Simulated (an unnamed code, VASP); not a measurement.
## Sn4Pd in VASP and in the unnamed code

```
Sn Pd
1.0
     3.18723   -5.67106    0.00000
     3.18723    5.67106    0.00000
     0.00000    0.00000    6.33671
Sn Pd
8 2
Direct
  0.95781 0.70554 0.83086
  0.04219 0.29446 0.83086
  0.70554 0.95781 0.16914
  0.29446 0.04219 0.16914
  0.54219 0.79446 0.66914
  0.45781 0.20554 0.66914
  0.79446 0.54219 0.33086
  0.20554 0.45781 0.33086
  0.50000 0.50000 0.00000
  0.00000 0.00000 0.50000
```

Alike in both runs: functional LDA; k mesh 8 × 8 × 8; occupations gaussian, width 0.1 eV; no spin polarisation.

The unnamed code relaxed the structure, and its values are those at the end. VASP's run is a single point on that final structure, the one shown.

|  | VASP | unnamed code |
| --- | --- | --- |
| version | VASP 6.6.1 | unnamed code |
| potentials or method | VASP PAW LDA potentials, release 64 (Sn_d, Pd) | scalar-relativistic, plane waves, PAW |
| plane-wave cutoff (eV) | 520 | 420 |
| valence electrons in the cell | 132 | 148 |

|  | VASP | unnamed code | unnamed code less VASP |
| --- | --- | --- | --- |
| gap on the k mesh at the Fermi level (eV) | none | none | - |
| pressure (GPa) | 0.1 | 0.0 | -0.10 |
| rms of the force components (eV/Å) | 0.009 | 0.001 | -0.0072 |

LDA's correlation is that of Perdew and Zunger in VASP and of Perdew and Wang (1992) in the unnamed code. A gap of «none» marks a metal or a gap that the smearing closes. VASP's potentials hold 132 valence electrons a cell and the unnamed code's 148, so a difference there can come from the potentials and not from the codes.

Run times:

- unnamed code: 125 s of wall time on 8 threads of an Intel Xeon Platinum 8259CL (Skylake/Cascade Lake), started by `dft run input.yaml --threads 8 --pin off --max-ram 24576MiB --backend cpu --events-out ev --progress --plain --runs-dir out`.

Each run was timed once on a host shared with other jobs, which can slow it. The unnamed code's time covers its whole relaxation, of 6 steps. The unnamed code was a development build. These times show the scale of the cost.
